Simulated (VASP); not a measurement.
# Si11SnO23 (a cell with a defect) in VASP: notebook, part 2 of 2

VASP 6.6.1. The steps go on from the part before.

### 4 Single point, PBE

File INCAR:

```
SYSTEM = Si11SnO23
PREC = Accurate
ENCUT = 520
EDIFF = 1E-6
ISMEAR = -1
SIGMA = 0.01
LREAL = Auto
LASPH = .TRUE.
NELM = 120
ALGO = Normal
ISIF = 2
LWAVE = .FALSE.
LCHARG = .FALSE.
GGA = PE
NBANDS = 121
GGA_COMPAT = .FALSE.
```

File KPOINTS:

```
regular mesh
0
G
  1 1 1
  0 0 0
```

File POSCAR:

```
Si11SnO23
1.0
   -2.5104095100      4.3481568300      5.5092742100
    5.0208190300      0.0000000000      5.5092742100
    5.0208190300      8.6963136500      0.0000000000
Si O Sn
11 23 1
Direct
    0.4141687267      0.9483715488      0.0169542439
    0.9809456811      0.3674342899      0.3125946747
    0.0275084258     -0.0455171500      0.2621356752
    0.5014348009      0.5207032858     -0.0151029689
    0.1452503022      0.5178548294      0.4903477586
    0.5861580998      0.1025763605      0.2049055182
    0.3791967921      0.9330704366      0.5325183825
    0.9114525574      0.3961926469      0.8066380330
   -0.0458831218      0.0045123366      0.7463455518
    0.0575484932      0.5836216256      0.9751300916
    0.5146561961      0.1456108121      0.6887657675
    0.1314811779      0.3972046143      0.3872932088
    0.5397761912      1.0005938606      0.1006030259
    0.0871888174      0.7560282422      0.3925424594
    0.5439167852      0.3418262027      0.1310466206
    0.1918620571     -0.0681702650      0.1088622978
    0.7681494533      0.3904626899      0.4250778959
    0.3595924526      0.3812920713      0.5541890294
    0.8089564465      1.0010494853      0.2315187311
    0.5235865878      0.7291577369     -0.0080300229
    1.0524809585      0.1473827164      0.2890959127
    0.4304417738      0.0684618740      0.3636150659
    0.9680473360      0.5356046306      0.1543302620
    0.0076326365      0.4275985588      0.9187813850
    0.4878946008      0.9883130974      0.6264788712
   -0.0357190233      0.8019480834      0.8807466271
    0.1401458005     -0.0236487855      0.6053314418
    0.6738587907      0.4595667317      0.8476111365
    0.2928702517      0.5494661112      0.9523662034
    0.7466195554      1.0906231764      0.6926993808
    0.4747942955      0.7081166927      0.5361002522
    0.9775144812      0.1654870758      0.8116237542
    0.3982206004      0.1215066614      0.8618466028
    0.9776609788      0.5284259727      0.6411856750
    0.5319576932      0.5837983512      0.3691214062
```

Potentials or basis: VASP PAW PBE potentials, release 64 (Si, O, Sn_d).

Launch:

```
$ cat potpaw_PBE.64/Si/POTCAR potpaw_PBE.64/O/POTCAR potpaw_PBE.64/Sn_d/POTCAR > POTCAR
$ mpirun -np 1 vasp_gam > vasp.out
```

OUTCAR:

```text
SYSTEM = Si11SnO23
   PREC = Accurate
   ENCUT = 520
   EDIFF = 1E-6
   ISMEAR = -1
   LREAL = Auto
   LASPH = .TRUE.
   NELM = 120
   ISIF = 2
   GGA = PE

 ion  position               nearest neighbor table
   1  0.414  0.948  0.017-  16 1.62  20 1.64  13 1.65  33 1.67  11 3.06   3 3.10   4 3.15
   2  0.981  0.367  0.313-  17 1.60  21 1.63  12 1.65  23 1.67   5 3.10  35 3.16
   3  0.028  0.954  0.262-  21 1.63  16 1.63  14 1.66  19 1.67   1 3.10
   4  0.501  0.521  0.985-  28 1.62  29 1.63  20 1.64  15 1.66   8 3.00   1 3.15
   5  0.145  0.518  0.490-  34 1.61  12 1.63  14 1.71  18 1.79  35 2.86   8 3.05   2 3.10
   6  0.586  0.103  0.205-  22 1.62  15 1.65  13 1.66  19 1.66   7 3.13
   7  0.379  0.933  0.533-  31 1.59  22 1.64  25 1.64  27 1.65  11 3.12   6 3.13  35 3.24
   8  0.911  0.396  0.807-  32 1.62  34 1.62  28 1.62  24 1.63   4 3.00   5 3.05   9 3.08  10 3.13

   9  0.954  0.005  0.746-  32 1.62  27 1.63  26 1.65  30 1.67   8 3.08
  10  0.058  0.584  0.975-  24 1.63  29 1.64  26 1.65  23 1.65   8 3.13
  11  0.515  0.146  0.689-  25 1.59  33 1.64  30 1.66  18 2.10   1 3.06   7 3.12
  12  0.131  0.397  0.387-   5 1.63   2 1.65
  13  0.540  0.001  0.101-   1 1.65   6 1.66
  14  0.087  0.756  0.393-   3 1.66   5 1.71
  15  0.544  0.342  0.131-   6 1.65   4 1.66
  16  0.192  0.932  0.109-   1 1.62   3 1.63
  17  0.768  0.390  0.425-   2 1.60  35 2.00
  18  0.360  0.381  0.554-   5 1.79  11 2.10  35 2.26
  19  0.809  0.001  0.232-   6 1.66   3 1.67
  20  0.524  0.729  0.992-   1 1.64   4 1.64
  21  0.052  0.147  0.289-   3 1.63   2 1.63
  22  0.430  0.068  0.364-   6 1.62   7 1.64
  23  0.968  0.536  0.154-  10 1.65   2 1.67
  24  0.008  0.428  0.919-   8 1.63  10 1.63
[... 8 lines left out ...]
  33  0.398  0.122  0.862-  11 1.64   1 1.67
  34  0.978  0.528  0.641-   5 1.61   8 1.62
  35  0.532  0.584  0.369-  17 2.00  31 2.04  18 2.26   5 2.86   2 3.16   7 3.24

  LATTYP: Found a base centered monoclinic cell.
 ALAT       =    12.1085520629
 B/A-ratio  =     0.7181959996
 C/A-ratio  =     0.8293013073
 COS(beta)  =    -0.4146506542

  Lattice vectors:

 A1 = (   2.5104095100,  -4.3481568300,  -5.5092742100)
 A2 = (  -5.0208190300,   0.0000000000,  -5.5092742100)
 A3 = (   5.0208190300,   8.6963136500,   0.0000000000)

[... 195 lines left out ...]
   AEXX    =    0.0000 exact exchange contribution
   IVDW    =     0    specifies the selected vdW correction
   LEPSILON=     F    determine dielectric tensor
   LRPA    =     F    only Hartree local field effects (RPA)
 non-spin polarized calculation
  energy-cutoff  :      520.00
  volume of cell :      481.10
 maximum number of plane-waves:      6470
 NGX is ok and might be reduce to    54
   NGX = 27   NGY = 27   NGZ = 37

 number of electron     196.0000016 magnetization

 Free energy of the ion-electron system (eV)
  ---------------------------------------------------
  ext. energy  EPLUGINS =         0.00000000
  ---------------------------------------------------
  free energy    TOTEN  =      -266.89793733 eV

  energy without entropy =     -266.89793733  energy(sigma->0) =     -266.89793733

 E-fermi :   2.4124     XC(G=0):  -8.9872

 val. band max:        2.1352192281   @ k =   0.0000   0.0000   0.0000
 cond. band min:       4.8728103014   @ k =   0.0000   0.0000   0.0000
 fundamental gap:      2.7375910733
 Fermi energy:         2.4124098164

 k-point     1 :       0.0000    0.0000    0.0000
  band No.  band energies     occupation
      1     -18.3099      2.00000
      2     -17.9193      2.00000
      3     -17.8771      2.00000
      4     -17.7574      2.00000
      5     -17.7248      2.00000
      6     -17.6098      2.00000
[... 102 lines left out ...]
    109       9.6049      0.00000
    110       9.6355      0.00000
 [bands above 110 left out]

------------------------ aborting loop because EDIFF is reached ----------------------------------------

  FORCE on cell =-STRESS in cart. coord.  units (eV):
  Direction    XX          YY          ZZ          XY          YZ          ZX
  --------------------------------------------------------------------------------------
  -------------------------------------------------------------------------------------
  Total        3.1361398    -30.4258706     -2.3705050     11.4518133      1.3126840     -2.2234363
  in kB       10.4441199   -101.3256618     -7.8943669     38.1373658      4.3715620     -7.4045918
  external PRESSURE =     -32.9253030 kB  Pullay stress =       0.0000000 kB

 VOLUME and BASIS-vectors are now :
 -----------------------------------------------------------------------------
  energy-cutoff  :      520.00
  volume of cell :      481.10
      direct lattice vectors                 reciprocal lattice vectors
    -2.510409510  4.348156830  5.509274210    -0.099585346  0.057495626  0.090756056
     5.020819030  0.000000000  5.509274210     0.099585346 -0.057495626  0.090756056
     5.020819030  8.696313650  0.000000000     0.049792673  0.086243439 -0.045378028

 POSITION                                       TOTAL-FORCE (eV/Angst)
 -----------------------------------------------------------------------------------
      3.80699      1.94831      7.50661        -0.006755     -0.004938      0.017052
      0.95173      6.98373      7.42859        -0.066893      0.014580      0.052615
      6.03936      2.39922      5.41006        -0.009139     -0.005417     -0.013168
      6.30054     10.74529      5.63124         0.011152     -0.011830     -0.007728
      4.69736      4.89579      3.65323         0.022889     -0.027338      0.051156
      0.07231      4.33063      3.79443        -0.018105      0.008079      0.010516
[... 27 lines left out ...]
      3.41808      9.82698      8.29745        -0.009327      0.023050     -0.015664
      3.44901      5.52303      6.14701        -0.003121     -0.058610     -0.001468
 -----------------------------------------------------------------------------------
    total drift:                               -0.008751     -0.017050     -0.013251

  FREE ENERGIE OF THE ION-ELECTRON SYSTEM (eV)
  ---------------------------------------------------
  free  energy   TOTEN  =      -266.8979373288 eV

  energy  without entropy=     -266.8979373288  energy(sigma->0) =     -266.89793733
```

OSZICAR:

```text
N       E                     dE             d eps       ncg     rms          rms(c)
DAV:   1     0.246100981731E+04    0.24610E+04   -0.10678E+05   250   0.171E+03
DAV:   2    -0.315895542039E+01   -0.24642E+04   -0.23671E+04   298   0.453E+02
DAV:   3    -0.290818712585E+03   -0.28766E+03   -0.28375E+03   267   0.175E+02
DAV:   4    -0.303872929409E+03   -0.13054E+02   -0.12957E+02   308   0.402E+01
DAV:   5    -0.304240623974E+03   -0.36769E+00   -0.36675E+00   316   0.678E+00    0.469E+01
DAV:   6    -0.266607176821E+03    0.37633E+02   -0.16424E+02   308   0.403E+01    0.215E+01
DAV:   7    -0.266908937300E+03   -0.30176E+00   -0.75617E+00   332   0.858E+00    0.826E+00
DAV:   8    -0.266861988782E+03    0.46949E-01   -0.59752E-01   300   0.316E+00    0.356E+00
DAV:   9    -0.266886117721E+03   -0.24129E-01   -0.13254E-01   300   0.179E+00    0.573E-01
DAV:  10    -0.266895342053E+03   -0.92243E-02   -0.32551E-02   308   0.611E-01    0.411E-01
DAV:  11    -0.266896742899E+03   -0.14008E-02   -0.61071E-03   356   0.369E-01    0.225E-01
DAV:  12    -0.266897834999E+03   -0.10921E-02   -0.15309E-03   308   0.152E-01    0.456E-02
DAV:  13    -0.266897911273E+03   -0.76274E-04   -0.23635E-04   356   0.663E-02    0.232E-02
DAV:  14    -0.266897929137E+03   -0.17864E-04   -0.36264E-05   284   0.232E-02    0.106E-02
DAV:  15    -0.266897936620E+03   -0.74823E-05   -0.91122E-06   284   0.154E-02    0.647E-03
DAV:  16    -0.266897937329E+03   -0.70914E-06   -0.33346E-06   236   0.899E-03
   1 F= -.26689794E+03 E0= -.26689794E+03  d E =-.525968E-12
```

Run time: 2 min. Hardware: 1 thread of Intel Xeon 8481C, shared host; peak memory 0.52 GiB.

What came out:

- Free energy: -266.8979 eV
- Pressure: -3.3 GPa
- Largest force: 0.087 eV/Å
- Band gap on the k mesh: 2.74 eV

Forces on the atoms (eV/Å):
```
Si  -0.007 -0.005  0.017
Si  -0.067  0.015  0.053
Si  -0.009 -0.005 -0.013
Si   0.011 -0.012 -0.008
Si   0.023 -0.027  0.051
Si  -0.018  0.008  0.011
Si   0.080 -0.012  0.032
Si   0.003  0.005 -0.002
Si   0.009 -0.021 -0.027
Si   0.011 -0.005  0.012
Si   0.028 -0.028  0.051
O   -0.007 -0.023 -0.008
O    0.010 -0.010  0.008
O    0.000 -0.002 -0.005
O   -0.003 -0.010  0.010
O    0.011  0.007 -0.004
O    0.040  0.020 -0.045
O   -0.023  0.052 -0.004
O    0.007  0.009  0.001
O    0.000  0.004 -0.014
O    0.026 -0.014 -0.004
O    0.003  0.012 -0.021
O   -0.008  0.026 -0.010
O    0.000 -0.010  0.000
O   -0.036 -0.052 -0.031
O   -0.019 -0.006 -0.010
O   -0.017  0.016  0.018
O   -0.002  0.013 -0.003
O    0.012  0.006  0.004
O   -0.007  0.029  0.010
O   -0.064  0.030 -0.043
O    0.010 -0.003  0.006
O    0.014  0.032 -0.015
O   -0.009  0.023 -0.016
Sn  -0.003 -0.059 -0.001
```

Caveat: the k points lie up to 0.92 Å⁻¹ apart; spin-orbit coupling is left out, which moves the levels of the heavy elements.

### 5 Overview

```tsv
cell	gap on the mesh (eV)	pressure (GPa)	largest force (eV/Å)
as given, atomic positions A	4.71	0.0	0.13
as given, atomic positions B	4.94	0.4	0.07
as given, atomic positions C	2.74	-3.3	0.09
```

Alike in all rows: task single point; level PBE; potentials or basis VASP PAW PBE potentials, release 64 (Si, O, Sn_d); no spin polarisation; k mesh 1 × 1 × 1; cutoff (eV) 520; smearing fermi-dirac 0.01 eV.

Caveats: all runs use coarse meshes; spin-orbit coupling is left out, which moves the levels of the heavy elements.

Absolute energies hang on the potentials; compare differences alone.
